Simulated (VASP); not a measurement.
# Ba (Cmcm) in VASP: further runs, part 2 of 2

VASP 6.6.1. Earlier steps stand in the parts before.

## (4) Single point, PBE

This run uses another cell than the first one, of 63.70 Å³/atom.

INCAR

```
PREC     = Accurate       # precision mode
ENCUT    = 520            # plane-wave cutoff, eV
EDIFF    = 1E-6           # SCF threshold, eV
ISMEAR   = -1             # smearing method
SIGMA    = 0.05           # smearing width, eV
LREAL    = False          # projectors in reciprocal space
LASPH    = True           # aspherical terms in the spheres
NELM     = 100            # most SCF steps
ALGO     = Fast           # electronic algorithm
ISIF     = 2              # what is computed and relaxed
LWAVE    = False          # write WAVECAR
LCHARG   = False          # write CHGCAR
GGA      = PE             # functional
NBANDS   = 17             # bands
```

KPOINTS

```
Automatic mesh
0
Gamma
  7 7 4
```

POSCAR

```
Ba
1.0
    3.5676671397     -2.5000117463      0.0000000000
    3.5676671397      2.5000117463      0.0000000000
    0.0000000000      0.0000000000      7.1417883892
Ba
2
Direct
    0.2532260300      0.7467739700      0.7500000000
    0.7467739700      0.2532260300      0.2500000000
```

Potentials or basis: VASP PAW PBE potentials, release 64 (Ba_sv).

Started as:

```bash
$ cat potpaw_PBE.64/Ba_sv/POTCAR > POTCAR
$ mpirun -np 1 vasp_std > vasp.out
```

OUTCAR:

```text
PREC = Accurate
   ENCUT = 520
   EDIFF = 1E-6
   ISMEAR = -1
   LREAL = False
   LASPH = True
   NELM = 100
   ISIF = 2
   GGA = PE

 ion  position               nearest neighbor table
   1  0.253  0.747  0.750-   2 4.34   2 4.34   2 4.38   2 4.38
   2  0.747  0.253  0.250-   1 4.34   1 4.34   1 4.38   1 4.38

  LATTYP: Found a base centered orthorhombic cell.
 ALAT       =     5.0000234926
 B/A-ratio  =     1.4270601508
 C/A-ratio  =     1.4283509667

  Lattice vectors:

[... 668 lines left out ...]

------------------------ aborting loop because EDIFF is reached ----------------------------------------

  FORCE on cell =-STRESS in cart. coord.  units (eV):
  Direction    XX          YY          ZZ          XY          YZ          ZX
  --------------------------------------------------------------------------------------
  -------------------------------------------------------------------------------------
  Total        0.0300404      0.0471058     -0.0185620      0.0000000      0.0000000      0.0000000
  in kB        0.3777919      0.5924094     -0.2334379      0.0000000      0.0000000      0.0000000
  external PRESSURE =       0.2455878 kB  Pullay stress =       0.0000000 kB

 VOLUME and BASIS-vectors are now :
 -----------------------------------------------------------------------------
  energy-cutoff  :      520.00
  volume of cell :      127.40
      direct lattice vectors                 reciprocal lattice vectors
     3.567667140 -2.500011746  0.000000000     0.140147604 -0.199999060  0.000000000
     3.567667140  2.500011746  0.000000000     0.140147604  0.199999060  0.000000000
     0.000000000  0.000000000  7.141788389     0.000000000  0.000000000  0.140020951

 POSITION                                       TOTAL-FORCE (eV/Angst)
 -----------------------------------------------------------------------------------
      3.56767      1.23388      5.35634         0.000000      0.022014     -0.000000
      3.56767     -1.23388      1.78545         0.000000     -0.022014      0.000000
 -----------------------------------------------------------------------------------
    total drift:                               -0.000000     -0.000000     -0.000000

  FREE ENERGIE OF THE ION-ELECTRON SYSTEM (eV)
  ---------------------------------------------------
  free  energy   TOTEN  =        -3.8235304520 eV

  energy  without entropy=       -3.8021642959  energy(sigma->0) =       -3.81284737
```

OSZICAR:

```text
N       E                     dE             d eps       ncg     rms          rms(c)
DAV:   1     0.143315968905E+03    0.14332E+03   -0.82718E+03  1632   0.955E+02
DAV:   2     0.626351385852E+01   -0.13705E+03   -0.13388E+03  2356   0.193E+02
DAV:   3    -0.345842191090E+01   -0.97219E+01   -0.96726E+01  2229   0.547E+01
DAV:   4    -0.382077558115E+01   -0.36235E+00   -0.36220E+00  2546   0.760E+00
DAV:   5    -0.382272685656E+01   -0.19513E-02   -0.19512E-02  2256   0.654E-01    0.226E+00
RMM:   6    -0.382210259043E+01    0.62427E-03   -0.49430E-03  1727   0.673E-01    0.135E+00
RMM:   7    -0.382299713384E+01   -0.89454E-03   -0.14474E-02  1808   0.124E+00    0.587E-02
RMM:   8    -0.382345854360E+01   -0.46141E-03   -0.18643E-03  2154   0.253E-01    0.287E-02
RMM:   9    -0.382351973453E+01   -0.61191E-04   -0.36436E-04  2424   0.648E-02    0.137E-02
RMM:  10    -0.382352874991E+01   -0.90154E-05   -0.69581E-05  2293   0.328E-02    0.785E-03
RMM:  11    -0.382353058227E+01   -0.18324E-05   -0.14265E-05  2014   0.114E-02    0.305E-03
RMM:  12    -0.382353045203E+01    0.13024E-06   -0.41479E-06  1709   0.971E-03
   1 F= -.38235305E+01 E0= -.38128474E+01  d E =-.213662E-01
```

stdout:

```text
POSCAR found type information on POSCAR Ba
 POSCAR found :  1 types and       2 ions
 scaLAPACK will be used
 LDA part: xc-table for (Slater+PW92), standard interpolation
 POSCAR, INCAR and KPOINTS ok, starting setup
 FFT: planning ... GRIDC
 FFT: planning ... GRID_SOFT
 FFT: planning ... GRID
 WAVECAR not read
 entering main loop
WARNING in EDDRMM: call to ZHEGV failed, returncode =   6  3      9
```

Wall time 39 s (1 thread of AMD EPYC 9R45 (Zen 5), shared host); peak memory 0.24 GiB.

Results:

```
Free energy            : -3.8235 eV
Pressure               : 0.0 GPa
Largest force          : 0.022 eV/Å
Band gap on the k mesh : zero (bands 10 and 11 overlap by 0.89 eV)
```

Forces on the atoms (eV/Å):
```
Ba   0.000  0.022  0.000
Ba   0.000 -0.022  0.000
```

Caveat: spin-orbit coupling is left out, which moves the levels of the heavy elements.

## (5) Single point, PBE

This run uses another cell than the first one, of 65.00 Å³/atom.

INCAR

```
PREC = Accurate
ENCUT = 520
EDIFF = 1E-6
ISMEAR = -1
SIGMA = 0.05
LREAL = False
LASPH = True
NELM = 100
ALGO = Normal
ISIF = 2
LWAVE = False
LCHARG = True
GGA = PE
LELF = True
LVHAR = True
NBANDS = 17
```

KPOINTS

```
regular mesh
0
Gamma
  7 7 4
```

POSCAR

```
Ba
1.0
    3.5917737300     -2.5169042300      0.0000000000
    3.5917737300      2.5169042300      0.0000000000
    0.0000000000      0.0000000000      7.1900451800
Ba
2
Direct
    0.2532260300      0.7467739700      0.7500000000
    0.7467739700      0.2532260300      0.2500000000
```

Potentials or basis: VASP PAW PBE potentials, release 64 (Ba_sv).

Started as:

```bash
$ cat potpaw_PBE.64/Ba_sv/POTCAR > POTCAR
$ mpirun -np 1 vasp_std > vasp.out
```

OUTCAR:

```text
PREC = Accurate
   ENCUT = 520
   EDIFF = 1E-6
   ISMEAR = -1
   LREAL = False
   LASPH = True
   NELM = 100
   ISIF = 2
   GGA = PE

 ion  position               nearest neighbor table
   1  0.253  0.747  0.750-   2 4.37   2 4.37   2 4.41   2 4.41
   2  0.747  0.253  0.250-   1 4.37   1 4.37   1 4.41   1 4.41

  LATTYP: Found a base centered orthorhombic cell.
 ALAT       =     5.0338084600
 B/A-ratio  =     1.4270601508
 C/A-ratio  =     1.4283509667

  Lattice vectors:

 A1 = (  -3.5917737300,  -2.5169042300,   0.0000000000)
 A2 = (   3.5917737300,  -2.5169042300,   0.0000000000)
 A3 = (   0.0000000000,   0.0000000000,   7.1900451800)

Analysis of symmetry for initial positions (statically):
=====================================================================
 Subroutine PRICEL returns:
 Original cell was already a primitive cell.

 Routine SETGRP: Setting up the symmetry group for a
 base centered orthorhombic supercell.

 Subroutine GETGRP returns: Found  8 space group operations
 (whereof  4 operations were pure point group operations)
 out of a pool of  8 trial point group operations.

The static configuration has the point symmetry C_2h.
 The point group associated with its full space group is D_2h.

Analysis of symmetry for dynamics (positions and initial velocities):
=====================================================================
 Subroutine PRICEL returns:
 Original cell was already a primitive cell.

 Routine SETGRP: Setting up the symmetry group for a
 base centered orthorhombic supercell.

 Subroutine GETGRP returns: Found  8 space group operations
 (whereof  4 operations were pure point group operations)
 out of a pool of  8 trial point group operations.

The dynamic configuration has the point symmetry C_2h.
 The point group associated with its full space group is D_2h.

 Subroutine INISYM returns: Found  8 space group operations
 (whereof  4 operations are pure point group operations),
 and found     1 'primitive' translations

----------------------------------------------------------------------------------------

                                     Primitive cell

  volume of cell :     129.9982

  direct lattice vectors                    reciprocal lattice vectors
     3.591773730 -2.516904230  0.000000000     0.139206987 -0.198656744  0.000000000
     3.591773730  2.516904230  0.000000000     0.139206987  0.198656744  0.000000000
     0.000000000  0.000000000  7.190045180     0.000000000  0.000000000  0.139081184

  length of vectors
     4.385846034  4.385846034  7.190045180     0.242575941  0.242575941  0.139081184

  position of ions in fractional coordinates (direct lattice)
     0.253226030  0.746773970  0.750000000
     0.746773970  0.253226030  0.250000000

  ion indices of the primitive-cell ions
   primitive index   ion index
                 1           1
                 2           2

----------------------------------------------------------------------------------------

 KPOINTS: regular mesh

Automatic generation of k-mesh.
 Grid dimensions read from file:
 generate k-points for:    7    7    4

 Generating k-lattice:

  Cartesian coordinates                     Fractional coordinates (reciprocal lattice)
     0.019886712 -0.028379535  0.000000000     0.142857143  0.000000000  0.000000000
     0.019886712  0.028379535  0.000000000     0.000000000  0.142857143  0.000000000
     0.000000000  0.000000000  0.034770296     0.000000000  0.000000000  0.250000000

  Length of vectors
     0.034653706  0.034653706  0.034770296

  Shift w.r.t. Gamma in fractional coordinates (k-lattice)
     0.000000000  0.000000000  0.000000000

 Subroutine IBZKPT returns following result:
 ===========================================

 Found     48 irreducible k-points:

 Following reciprocal coordinates:
            Coordinates               Weight
  0.000000  0.000000  0.000000      1.000000
  0.142857  0.000000  0.000000      4.000000
  0.285714  0.000000  0.000000      4.000000
  0.428571  0.000000  0.000000      4.000000
  0.142857  0.142857  0.000000      2.000000
  0.285714  0.142857  0.000000      4.000000
[... 16 lines left out ...]
  0.428571  0.142857  0.250000      8.000000
 -0.428571  0.142857  0.250000      8.000000
 [... further k-points ...]
   k-points           NKPTS =     48   k-points in BZ     NKDIM =     48   number of bands    NBANDS=     17
   number of dos      NEDOS =    301   number of ions     NIONS =      2
   total plane-waves  NPLWV =  69984
   dimension x,y,z NGX =    36 NGY =   36 NGZ =   54
   dimension x,y,z NGXF=    72 NGYF=   72 NGZF=  108
   ions per type =               2
   NGX,Y,Z   is equivalent  to a cutoff of  13.65, 13.65, 12.49 a.u.
   NGXF,Y,Z  is equivalent  to a cutoff of  27.29, 27.29, 24.97 a.u.
 SYSTEM =  unknown system
   PREC   = accura    normal or accurate (medium, high low for compatibility)
   ISTART =      0    job   : 0-new  1-cont  2-samecut
   ICHARG =      2    charge: 1-file 2-atom 10-const
   ISPIN  =      1    spin polarized calculation?
   LNONCOLLINEAR =      F non collinear calculations
   LSORBIT =      F    spin-orbit coupling
   LASPH  =      T    aspherical Exc in radial PAW
   ENCUT  =  520.0 eV  38.22 Ry    6.18 a.u.   8.15  8.15 13.37*2*pi/ulx,y,z
   NELM   =    100;   NELMIN=  2; NELMDL= -5     # of ELM steps
   EDIFF  = 0.1E-05   stopping-criterion for ELM
   LREAL  =      F    real-space projection
   EDIFFG = 0.1E-04   stopping-criterion for IOM
   NSW    =      0    number of steps for IOM
   IBRION =     -1    ionic relax: 0-MD 1-quasi-New 2-CG
   NFREE  =      0    steps in history (QN), initial steepest desc. (CG)
   ISIF   =      2    stress and relaxation
   ISYM   =      2    0-nonsym 1-usesym 2-fastsym
   POTIM  = 0.5000    time-step for ionic-motion
   TEBEG  =    0.0;   TEEND  =   0.0 temperature during run
   PSTRESS=    0.0 pullay stress
   NELECT =      20.0000    total number of electrons
   NUPDOWN=      -1.0000    fix difference up-down
   EMIN   =  10.00;   EMAX   =-10.00  energy-range for DOS
   EFERMI =   0.00;   METHOD = LEGACY
   ISMEAR =    -1;   SIGMA  =   0.05  broadening in eV -4-tet -1-fermi 0-gaus
   EFERMI_NEDOS =   21; number of points for ismear=-14 and -15
   IALGO  =     38    algorithm
   IMIX   =      4    mixing-type and parameters
     AMIX     =   0.40;   BMIX     =  1.00
     AMIX_MAG =   1.60;   BMIX_MAG =  1.00
  volume/ion in A,a.u.               =      65.00       438.64
  Fermi-wavevector in a.u.,A,eV,Ry     =   0.877214  1.657695 10.469752  0.769505
  Thomas-Fermi vector in A             =   1.997132
   LORBIT       =      0    0 simple, 1 ext, 2 COOP (PROOUT), +10 PAW based schemes
   GGA     = PE    functional components
   LHFCALC =     F    Hartree Fock is set to
   AEXX    =    0.0000 exact exchange contribution
   IVDW    =     0    specifies the selected vdW correction
   LEPSILON=     F    determine dielectric tensor
   LRPA    =     F    only Hartree local field effects (RPA)
 non-spin polarized calculation
  energy-cutoff  :      520.00
  volume of cell :      130.00
 maximum number of plane-waves:      3531
 NGX is ok and might be reduce to    36

 number of electron      19.9999998 magnetization

 Free energy of the ion-electron system (eV)
  ---------------------------------------------------
  ext. energy  EPLUGINS =         0.00000000
  ---------------------------------------------------
  free energy    TOTEN  =        -3.82255067 eV

  energy without entropy =       -3.80140284  energy(sigma->0) =       -3.81197675

 E-fermi :   1.5251     XC(G=0):  -7.3105

 val. band max:        1.5197836158   @ k =   0.4286   0.2857   0.2500
 cond. band min:       1.5347276005   @ k =   0.2857   0.2857   0.0000
 fundamental gap:      0.0149439847
 Fermi energy:         1.5251243270

 k-point     1 :       0.0000    0.0000    0.0000
  band No.  band energies     occupation
      1     -27.3944      2.00000
      2     -27.3570      2.00000
      3     -12.7758      2.00000
      4     -12.4911      2.00000
      5     -12.3612      2.00000
      6     -12.3608      2.00000
[... 9 lines left out ...]
     16       4.6172      0.00000
     17       4.6813      0.00000
[... 441 lines left out ...]
 k-point    24 :      -0.4286    0.1429    0.2500
  band No.  band energies     occupation
      1     -27.3561      2.00000
      2     -27.3527      2.00000
      3     -12.7276      2.00000
      4     -12.7195      2.00000
      5     -12.5278      2.00000
      6     -12.5195      2.00000
[... 9 lines left out ...]
     16       4.8913      0.00000
     17       5.2731      0.00000

 [... further k-points ...]

------------------------ aborting loop because EDIFF is reached ----------------------------------------

  FORCE on cell =-STRESS in cart. coord.  units (eV):
  Direction    XX          YY          ZZ          XY          YZ          ZX
  --------------------------------------------------------------------------------------
  -------------------------------------------------------------------------------------
  Total       -0.1053067     -0.0962301     -0.1619249      0.0000000      0.0000000      0.0000000
  in kB       -1.2978647     -1.1859989     -1.9956612      0.0000000      0.0000000      0.0000000
  external PRESSURE =      -1.4931749 kB  Pullay stress =       0.0000000 kB

 VOLUME and BASIS-vectors are now :
 -----------------------------------------------------------------------------
  energy-cutoff  :      520.00
  volume of cell :      130.00
      direct lattice vectors                 reciprocal lattice vectors
     3.591773730 -2.516904230  0.000000000     0.139206987 -0.198656744  0.000000000
     3.591773730  2.516904230  0.000000000     0.139206987  0.198656744  0.000000000
     0.000000000  0.000000000  7.190045180     0.000000000  0.000000000  0.139081184

 POSITION                                       TOTAL-FORCE (eV/Angst)
 -----------------------------------------------------------------------------------
      3.59177      1.24221      5.39253         0.000000      0.021887      0.000000
      3.59177     -1.24221      1.79751         0.000000     -0.021887     -0.000000
 -----------------------------------------------------------------------------------
    total drift:                                0.000000     -0.000000     -0.000000

  FREE ENERGIE OF THE ION-ELECTRON SYSTEM (eV)
  ---------------------------------------------------
  free  energy   TOTEN  =        -3.8225506652 eV

  energy  without entropy=       -3.8014028400  energy(sigma->0) =       -3.81197675
```

It took 45 s on 1 thread of AMD EPYC 9R45 (Zen 5), shared host; peak memory 0.26 GiB.

Results:

```yaml
Free_energy: -3.8226 eV
Pressure: -0.1 GPa
Largest_force: 0.022 eV/Å
Band_gap_on_the_k_mesh: zero (bands 10 and 11 overlap by 0.85 eV)
```

Forces in eV/Å, atoms in the order of the input:
```
Ba   0.000  0.022  0.000
Ba   0.000 -0.022  0.000
```

Stress tensor (GPa, compression positive):
```
-0.13  0.00  0.00
 0.00 -0.12  0.00
 0.00  0.00 -0.20
```

Levels at points of the mesh, in eV from the Fermi level:
```
           k point  band 6  band 7  band 8  band 9  band 10  band 11  band 12  band 13  band 14  band 15
(0.00, 0.00, 0.00)  -13.89  -13.89  -13.88   -2.72    -0.86     0.75     1.15     1.78     1.83     1.84
(0.00, 0.00, 0.50)  -13.95  -13.89  -13.89   -1.74    -1.74     1.14     1.14     1.20     1.20     2.89
```

Caveat: spin-orbit coupling is left out, which moves the levels of the heavy elements.

## (6) The runs side by side

```csv
cell,gap on the mesh (eV),pressure (GPa),largest force (eV/Å)
"a = 4.296, b = 4.296, c = 7.043 Å, angles 90.0, 90.0, 70.0°, 2 atoms",none,0.4,0.02
"a = 4.327, b = 4.327, c = 7.093 Å, angles 90.0, 90.0, 70.0°, 2 atoms",none,0.2,0.02
"a = 4.356, b = 4.356, c = 7.142 Å, angles 90.0, 90.0, 70.0°, 2 atoms",none,0.0,0.02
"a = 4.386, b = 4.386, c = 7.190 Å, angles 90.0, 90.0, 70.0°, 2 atoms",none,-0.1,0.02
```

Alike in all rows: task single point; level PBE; potentials or basis VASP PAW PBE potentials, release 64 (Ba_sv); no spin polarisation; k mesh 7 × 7 × 4; cutoff (eV) 520; smearing fermi-dirac 0.05 eV.

Caveats: spin-orbit coupling is left out, which moves the levels of the heavy elements.

Total energies depend on the potentials used, so only differences within one code and one set of settings carry meaning.

The gap in the log of VASP goes by the Fermi energy; the results here count the filled bands.